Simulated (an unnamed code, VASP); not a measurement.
## PbSe in VASP and in the unnamed code

Contents of POSCAR:

```
PbSe
1.0
    0.0000000000      2.9651541308      2.9651541308
    2.9651541308      0.0000000000      2.9651541308
    2.9651541308      2.9651541308      0.0000000000
Pb Se
1 1
Direct
    0.0000000000      0.0000000000      0.0000000000
    0.5000000000      0.5000000000      0.5000000000
```

File INCAR.step1:

```
  PREC = Accurate
  ENCUT = 520
  ISMEAR = -1
  SIGMA = 0.02
  LREAL = False
  LASPH = True
  NELM = 150
  MAGMOM = 0 0 0 0 0 0
  LSORBIT = True
  GGA_COMPAT = False
  NBANDS = 32
  GGA = PE
  ALGO = Normal
  EDIFF = 1E-4
  LWAVE = True
  LCHARG = False
```

INCAR.step2

```
  PREC = Accurate
  ENCUT = 520
  EDIFF = 1E-7
  ISMEAR = -1
  SIGMA = 0.02
  LREAL = False
  LASPH = True
  NELM = 150
  ALGO = Normal
  ISIF = 2
  LWAVE = False
  LCHARG = False
  MAGMOM = 0 0 0 0 0 0
  LORBIT = 11
  LSORBIT = True
  GGA_COMPAT = False
  LORBMOM = True
  METAGGA = R2SCAN
  LMIXTAU = True
  NBANDS = 32
  ISTART = 1
```

The input KPOINTS:

```
regular mesh
0
Gamma
  8 8 8
```

Input for the unnamed code:

```yaml
crystal:
  lattice:
    - [0.0, 2.9651541308, 2.9651541308]
    - [2.9651541308, 0.0, 2.9651541308]
    - [2.9651541308, 2.9651541308, 0.0]
  atoms:
    - { symbol: Pb, position: [0.0, 0.0, 0.0] }
    - { symbol: Se, position: [0.5, 0.5, 0.5] }
kpoints:
  mp_grid: { grid: [8, 8, 8] }
  band_path:
    path:
      - [0.0, 0.0, 0.0]
      - [0.5, 0.0, 0.5]
      - [0.625, 0.25, 0.625]
      - [0.375, 0.375, 0.75]
      - [0.5, 0.5, 0.5]
      - [0.5, 0.25, 0.75]
      - [-0.019531, -0.012695, 0.489583]
    npoints: 1
hamiltonian:
  xc: r2scan
scf:
  occupations: { method: fermi_dirac, width: 0.02 }
  n_extra_bands: 8
magnetization:
  noncollinear: true
  spin_orbit: true
output:
  forces: true
  stress: true
  eigenvalues: true
```

Change from the starting cell: hydrostatic strain -4.0%.

Alike in both runs: task single point; functional r2SCAN; k mesh 8 × 8 × 8; occupations fermi-dirac, width 0.02 eV; non-collinear spin, spin-orbit coupling.

|  | VASP | unnamed code |
| --- | --- | --- |
| version | VASP 6.6.1 | unnamed code |
| potentials or method | VASP PAW PBE potentials, release 64 (Pb_d, Se) | plane waves, PAW |
| plane-wave cutoff (eV) | 520 | 500 |
| valence electrons in the cell | 20 | 30 |

|  | VASP | unnamed code | unnamed code less VASP |
| --- | --- | --- | --- |
| pressure (GPa) | 7.7 | 7.5 | -0.24 |

VASP's potentials were made for PBE, not for r2SCAN. VASP's potentials hold 20 valence electrons a cell and the unnamed code's 30, so a difference there can come from the potentials and not from the codes.

How long it took:

|  | VASP | unnamed code |
| --- | --- | --- |
| wall time | not given | 7 s |
| run on | 1 core | 2 threads |
| processor | AMD EPYC 7R43 (Zen 3) | AMD EPYC 7R13 (Zen 3) |
| GPUs | none | 1 NVIDIA H100 GPU |
| launch command | `mpirun -np 1 vasp_ncl > vasp.out` | not recorded |

Each run was timed once on a host shared with other jobs, which can slow it. A run may also have computed things that aren't shown. The unnamed code was a development build. These times show the scale of the cost.
